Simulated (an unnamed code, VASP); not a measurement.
**One calculation of Cd, two programs**

```
CELL_PARAMETERS angstrom
1.69754 0.98008 2.19779
-1.69754 0.98008 2.19779
0.00000 -1.96015 2.19779
ATOMIC_POSITIONS crystal
Cd 0.00000 0.00000 0.00000
```

Alike in both runs: task single point; functional PBE; k mesh 21 × 21 × 21; occupations gaussian, width 0.15 eV; no spin polarisation.

|  | VASP | unnamed code |
| --- | --- | --- |
| version | VASP 6.6.1 | unnamed code |
| potentials or method | VASP PAW PBE potentials, release 64 (Cd) | scalar-relativistic, plane waves, PAW |
| plane-wave cutoff (eV) | 520 | 420 |
| valence electrons in the cell | 12 | 20 |

```csv
,VASP,unnamed code,unnamed code less VASP
gap on the k mesh at the Fermi level (eV),none,none,-
pressure (GPa),4.8,4.4,-0.42
"traceless stress, the component that is largest in VASP (GPa)",4.42,4.29,-0.130
```

A gap of «none» marks a metal or a gap that the smearing closes. VASP's potentials hold 12 valence electrons a cell and the unnamed code's 20, so a difference there can come from the potentials and not from the codes.

Time and hardware:

- unnamed code: 10 s of wall time on 1 thread (processor not recorded), started by `dft run input.yaml --threads 1 --pin off --max-ram 1228MiB --backend cpu --events-out ev --progress --plain --runs-dir out`.

Each time is that of a single run on a shared host, so it is rough. A time includes anything else that the run computed. The unnamed code was a development build.
